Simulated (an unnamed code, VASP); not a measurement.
## BaS: VASP beside the unnamed code

```xyz
2
Lattice="0.0000 3.1396 3.1396 3.1396 0.0000 3.1396 3.1396 3.1396 0.0000" Properties=species:S:1:pos:R:3 pbc="T T T"
Ba    0.0000    0.0000    0.0000
S     3.1396    3.1396    3.1396
```

Change from the starting cell: volume scaled by 0.95.

Alike in both runs: task single point; functional PBE; k mesh 8 × 8 × 8; occupations fermi-dirac, width 0.02 eV; no spin polarisation.

|  | VASP | unnamed code |
| --- | --- | --- |
| version | VASP 6.6.1 | unnamed code |
| potentials or method | VASP PAW PBE potentials, release 64 (Ba_sv, S), cutoff 520 eV | all-electron LAPW, scalar-relativistic |

|  | VASP | unnamed code | unnamed code less VASP |
| --- | --- | --- | --- |
| gap on the k mesh at the Fermi level (eV) | 2.01 | 2.12 | +0.111 |
| pressure (GPa) | 4.2 | 3.4 | -0.72 |

The unnamed code ran all-electron here, and VASP with PAW potentials.

Neither program's run includes spin-orbit coupling.

Cost of the runs:

- unnamed code: 6.3 s of wall time on 1 thread of an Intel Xeon Platinum 8488C (Sapphire Rapids), started by `dft run input.yaml --threads 1 --pin off --max-ram 3072MiB --backend cpu --events-out ev --progress --plain --runs-dir out`.

Each time is that of a single run on a shared host, so it is rough. A time includes anything else that the run computed. The unnamed code was a development build.
